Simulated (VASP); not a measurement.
# Sr (P6_3/mmc) in VASP: further runs, part 2 of 2

VASP 6.6.1. Earlier steps stand in the parts before.

**3. Single point, r2SCAN**

This run uses another cell than the first one, of 56.30 Å³/atom.

The input, POSCAR:

```
Sr
1.0
    4.2714458806      0.0000000000      0.0000000000
   -2.1357229403      3.6991806434      0.0000000000
    0.0000000000      0.0000000000     14.2522251957
Sr
4
Direct
    0.0000000000      0.0000000000      0.0000000000
    0.3333333333      0.6666666667      0.2500000000
    0.0000000000      0.0000000000      0.5000000000
    0.6666666667      0.3333333333      0.7500000000
```

The input, INCAR.step1:

```
SYSTEM = Sr
PREC = Accurate
ENCUT = 520
ISMEAR = 0
SIGMA = 0.1
LREAL = .FALSE.
LASPH = .TRUE.
NELM = 80
NBANDS = 28
GGA = PE
ALGO = Normal
EDIFF = 1E-4
LWAVE = .TRUE.
LCHARG = .FALSE.
```

The input, INCAR.step2:

```
SYSTEM = Sr
PREC = Accurate
ENCUT = 520
EDIFF = 1E-6
ISMEAR = 0
SIGMA = 0.1
LREAL = .FALSE.
LASPH = .TRUE.
NELM = 80
ALGO = Normal
ISIF = 2
LWAVE = .FALSE.
LCHARG = .FALSE.
METAGGA = R2SCAN
LMIXTAU = .TRUE.
NBANDS = 28
ISTART = 1
```

The input, KPOINTS:

```
Automatic mesh
0
G
  6 6 2
  0 0 0
```

Potentials or basis: VASP PAW PBE potentials, release 64 (Sr_sv).

The run is started by

```
$ cat potpaw_PBE.64/Sr_sv/POTCAR > POTCAR
$ cp INCAR.step1 INCAR
$ mpirun -np 1 vasp_std > vasp.out
$ cp INCAR.step2 INCAR
$ mpirun -np 1 vasp_std > vasp.out
```

OUTCAR:

```text
SYSTEM = Sr
   PREC = Accurate
   ENCUT = 520
   EDIFF = 1E-6
   ISMEAR = 0
   LREAL = .FALSE.
   LASPH = .TRUE.
   NELM = 80
   ISIF = 2
   METAGGA = R2SCAN
   ISTART = 1

 ion  position               nearest neighbor table
   1  0.000  0.000  0.000-   2 4.33   4 4.33   2 4.33   4 4.33   4 4.33   2 4.33
   2  0.333  0.667  0.250-   1 4.33   3 4.33   1 4.33   3 4.33   1 4.33   3 4.33
   3  0.000  0.000  0.500-   2 4.33   4 4.33   2 4.33   4 4.33   4 4.33   2 4.33
   4  0.667  0.333  0.750-   1 4.33   3 4.33   1 4.33   3 4.33   1 4.33   3 4.33

  LATTYP: Found a hexagonal cell.
 ALAT       =     4.2714458806
[... 623 lines left out ...]
  --------------------------------------------------------------------------------------
  -------------------------------------------------------------------------------------
  Total        0.1932936      0.1932936      0.3622272      0.0000000      0.0000000     -0.0000000
  in kB        1.3751969      1.3751969      2.5770837      0.0000000      0.0000000     -0.0000000
  external PRESSURE =       1.7758258 kB  Pullay stress =       0.0000000 kB

 VOLUME and BASIS-vectors are now :
 -----------------------------------------------------------------------------
  energy-cutoff  :      520.00
  volume of cell :      225.20
      direct lattice vectors                 reciprocal lattice vectors
     4.271445881  0.000000000  0.000000000     0.234112764  0.135165067  0.000000000
    -2.135722940  3.699180643  0.000000000     0.000000000  0.270330134  0.000000000
     0.000000000  0.000000000 14.252225196     0.000000000  0.000000000  0.070164482

 POSITION                                       TOTAL-FORCE (eV/Angst)
 -----------------------------------------------------------------------------------
      0.00000      0.00000      0.00000        -0.000000      0.000000      0.000000
     -0.00000      2.46612      3.56306         0.000000     -0.000000      0.000000
      0.00000      0.00000      7.12611        -0.000000      0.000000      0.000000
      2.13572      1.23306     10.68917        -0.000000      0.000000     -0.000000
 -----------------------------------------------------------------------------------
    total drift:                               -0.000000      0.000000      0.000000

  FREE ENERGIE OF THE ION-ELECTRON SYSTEM (eV)
  ---------------------------------------------------
  free  energy   TOTEN  =       -60.3530256296 eV

  energy  without entropy=      -60.3169130711  energy(sigma->0) =      -60.33496935
```

OSZICAR.step1:

```text
N       E                     dE             d eps       ncg     rms          rms(c)
DAV:   1     0.263522464102E+03    0.26352E+03   -0.18171E+04   800   0.121E+03
DAV:   2     0.164287482804E+02   -0.24709E+03   -0.24343E+03   924   0.285E+02
DAV:   3    -0.513407374717E+01   -0.21563E+02   -0.21234E+02  1228   0.597E+01
DAV:   4    -0.643498551556E+01   -0.13009E+01   -0.12950E+01  1144   0.135E+01
DAV:   5    -0.648974310945E+01   -0.54758E-01   -0.54731E-01  1152   0.247E+00    0.226E+01
DAV:   6    -0.649747212522E+01   -0.77290E-02   -0.42918E-02  1044   0.163E+00    0.128E+01
DAV:   7    -0.650236179648E+01   -0.48897E-02   -0.47826E-02   920   0.193E+00    0.586E-01
DAV:   8    -0.650256712061E+01   -0.20532E-03   -0.70630E-03  1184   0.343E-01    0.125E-01
DAV:   9    -0.650267206508E+01   -0.10494E-03   -0.31937E-04   796   0.559E-02    0.742E-02
DAV:  10    -0.650273377904E+01   -0.61714E-04   -0.27965E-05   560   0.391E-02
   1 F= -.65027338E+01 E0= -.64819790E+01  d E =-.415096E-01
```

It took 18 min on 1 thread of AMD EPYC, shared host; peak memory 0.35 GiB.

Results:

```
Free energy            : -60.3530 eV
Pressure               : 0.2 GPa
Band gap on the k mesh : zero (bands 20 and 21 overlap by 0.36 eV)
```

Caveat: the PAW data sets were made with another functional, which shifts forces and pressure a little.

**4. Relaxation of cell and atoms, r2SCAN**

The input, POSCAR:

```
Sr
1.0
    3.3130313871      0.0000000000      0.0000000000
   -1.6565156936      2.8691693448      0.0000000000
    0.0000000000      0.0000000000     10.8244433130
Sr
4
Direct
    0.0000000000      0.0000000000      0.0000000000
    0.3333333333      0.6666666667      0.2500000000
    0.0000000000      0.0000000000      0.5000000000
    0.6666666667      0.3333333333      0.7500000000
```

The input, INCAR.step1:

```
SYSTEM = Sr
ALGO     = Normal         ! electronic algorithm
EDIFF    = 1E-4           ! SCF threshold, eV
ENCUT    = 600            ! plane-wave cutoff, eV
GGA      = PE             ! functional
ISMEAR   = 0              ! smearing method
LASPH    = .TRUE.         ! aspherical terms in the spheres
LCHARG   = .FALSE.        ! write CHGCAR
LREAL    = .FALSE.        ! projectors in reciprocal space
LWAVE    = .TRUE.         ! write WAVECAR
NELM     = 80             ! most SCF steps
PREC     = Accurate       ! precision mode
SIGMA    = 0.1            ! smearing width, eV
```

The input, INCAR.step2:

```
SYSTEM = Sr
ALGO     = Normal         ! electronic algorithm
EDIFF    = 1E-6           ! SCF threshold, eV
EDIFFG   = -0.05          ! ionic threshold
ENCUT    = 600            ! plane-wave cutoff, eV
IBRION   = 2              ! ionic algorithm
ISIF     = 3              ! what is computed and relaxed
ISMEAR   = 0              ! smearing method
ISTART   = 1            
LASPH    = .TRUE.         ! aspherical terms in the spheres
LCHARG   = .FALSE.        ! write CHGCAR
LMIXTAU  = .TRUE.       
LREAL    = .FALSE.        ! projectors in reciprocal space
LWAVE    = .FALSE.        ! write WAVECAR
METAGGA  = R2SCAN         ! meta-GGA
NELM     = 80             ! most SCF steps
NSW      = 80             ! ionic steps
PREC     = Accurate       ! precision mode
SIGMA    = 0.1            ! smearing width, eV
```

The input, KPOINTS:

```
k-points
0
G
  6 6 2
  0 0 0
```

The run is started by

```
$ cat potpaw_PBE.64/Sr_sv/POTCAR > POTCAR
$ cp INCAR.step1 INCAR
$ mpirun -np 1 vasp_std > vasp.out
$ cp INCAR.step2 INCAR
$ mpirun -np 1 vasp_std > vasp.out
```

Run time: 1.5 h. Hardware: 1 thread of AMD EPYC, shared host; peak memory 0.26 GiB.

The run converged. Its results:

| Item | Value |
| --- | --- |
| Free energy | -60.3244 eV |
| Relaxed volume | 57.23 Å³/atom |
| Relaxed cell | a = 4.311 Å, b = 4.311 Å, c = 14.227 Å, α = 90.00°, β = 90.00°, γ = 120.00° |
| Space group after relaxing (to 0.1 Å) | P6_3/mmc (No. 194) |
| Energy gained by relaxing | 1619.2 meV/atom |
| Ionic steps | 6 |
| Pressure after relaxing | 0.0 GPa |
| Band gap on the k mesh | zero (bands 20 and 21 overlap by 0.32 eV) |

Stress tensor (GPa, compression positive):
```
-0.12  0.00  0.00
 0.00 -0.12  0.00
 0.00  0.00  0.12
```

Step by step:
| step | energy change (eV) | largest force (eV/Å) | pressure (GPa) | volume (Å³) |
| --- | --- | --- | --- | --- |
| 1 | 0.0000 | 0.0000 | 27.04 | 102.89 |
| 2 | -6.0120 | 0.0000 | 3.66 | 182.04 |
| 3 | -6.4355 | 0.0000 | 0.90 | 213.49 |
| 4 | -6.4753 | 0.0000 | 0.06 | 227.21 |
| 5 | -6.4748 | 0.0000 | -0.11 | 230.39 |
| 6 | -6.4769 | 0.0000 | -0.04 | 228.93 |

Final structure:
```cif
data_structure
_symmetry_space_group_name_H-M 'P 1'
_symmetry_Int_Tables_number 1
_cell_length_a 4.3106
_cell_length_b 4.3106
_cell_length_c 14.2271
_cell_angle_alpha 90.000
_cell_angle_beta 90.000
_cell_angle_gamma 120.000
_cell_volume 228.93
loop_
_atom_site_label
_atom_site_type_symbol
_atom_site_fract_x
_atom_site_fract_y
_atom_site_fract_z
_atom_site_occupancy
Sr1 Sr 0.00000 0.00000 0.00000 1
Sr2 Sr 0.33333 0.66667 0.25000 1
Sr3 Sr 0.00000 0.00000 0.50000 1
Sr4 Sr 0.66667 0.33333 0.75000 1
```

Levels at points of the mesh, in eV from the Fermi level:
| k point | band 16 | band 17 | band 18 | band 19 | band 20 | band 21 | band 22 | band 23 | band 24 |
| --- | --- | --- | --- | --- | --- | --- | --- | --- | --- |
| (0.00, 0.00, 0.00) | -19.36 | -3.78 | -2.84 | -2.83 | -1.09 | -0.13 | 1.39 | 1.41 | 2.50 |
| (0.50, 0.00, 0.00) | -19.39 | -1.06 | -0.77 | -0.74 | -0.58 | 0.02 | 0.15 | 0.41 | 0.42 |
| (0.00, 0.00, 0.50) | -19.38 | -3.53 | -3.53 | -1.84 | -1.84 | 0.52 | 0.52 | 2.20 | 2.20 |
| (0.50, 0.00, 0.50) | -19.40 | -0.96 | -0.96 | -0.62 | -0.62 | 0.07 | 0.07 | 0.45 | 0.45 |

Caveat: the k points lie up to 0.28 Å⁻¹ apart in the final cell; the volume moved by over 15 % at a fixed basis, so the end points are rough; the PAW data sets were made with another functional, which shifts forces and pressure a little.

**5. The runs side by side**

| task | cell | cutoff (eV) | gap on the mesh (eV) | pressure (GPa) |
| --- | --- | --- | --- | --- |
| single point | a = 3.313, b = 3.313, c = 10.824 Å, angles 90.0, 90.0, 120.0°, 4 atoms | 520 | none | 27.0 |
| single point | a = 4.271, b = 4.271, c = 14.252 Å, angles 90.0, 90.0, 120.0°, 4 atoms | 520 | none | 0.2 |
| relaxation of cell and atoms | relaxed from a = 3.313, b = 3.313, c = 10.824 Å, angles 90.0, 90.0, 120.0°, 4 atoms | 600 | none | 0.0 |

Alike in all rows: level r2SCAN; potentials or basis VASP PAW PBE potentials, release 64 (Sr_sv); no spin polarisation; k mesh 6 × 6 × 2; smearing gaussian 0.1 eV.

Caveats: some runs use coarse meshes; the PAW data sets were made with another functional, which shifts forces and pressure a little; the volume moved by over 15 % at a fixed basis, so the end points are rough (at least some runs).

Absolute energies hang on the potentials; compare differences alone.
